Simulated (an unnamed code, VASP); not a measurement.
**As: VASP beside the unnamed code**

```
As
1.0
     1.86713    1.07799    3.46237
    -1.86713    1.07799    3.46237
     0.00000   -2.15598    3.46237
As
2
Direct
  0.22754 0.22754 0.22754
  0.77246 0.77246 0.77246
```

Change from the starting cell: volume scaled by 0.98, PAW files.

Alike in both runs: task electric field gradients; functional LDA; k mesh 13 × 13 × 13; occupations fermi-dirac, width 0.05 eV; no spin polarisation.

|  | VASP | unnamed code |
| --- | --- | --- |
| version | VASP 6.6.1 | unnamed code |
| potentials or method | VASP PAW LDA potentials, release 64 (As) | PAW with the unnamed code's default frozen-core files, scalar-relativistic |
| plane-wave cutoff (eV) | 520 | 420 |
| valence electrons in the cell | 10 | 30 |

|  | VASP | unnamed code | unnamed code less VASP |
| --- | --- | --- | --- |
| pressure (GPa) | 0.5 | 0.1 | -0.46 |
| traceless stress, the component that is largest in VASP (GPa) | -1.09 | -0.96 | +0.137 |
| rms of the force components (eV/Å) | 0.160 | 0.117 | -0.0431 |
| size of Vzz on the site where it differs most (V/Å²) | 45.9 | 48.6 | +2.63 |

LDA's correlation is that of Perdew and Zunger in VASP and of Perdew and Wang (1992) in the unnamed code. Atom by atom the forces differ by 0.043 eV/Å (rms over components). VASP's potentials hold 10 valence electrons a cell and the unnamed code's 30, so a difference there can come from the potentials and not from the codes.

Run times:

- unnamed code: 16 s of wall time on 1 thread of an Arm Neoverse V1, started by `dft run input.yaml --threads 1 --pin off --max-ram 3072MiB --backend cpu --events-out ev --progress --plain --runs-dir out`.

Each run was timed once on a host shared with other jobs, which can slow it. A run may also have computed things that aren't shown. The unnamed code was a development build. These times show the scale of the cost.
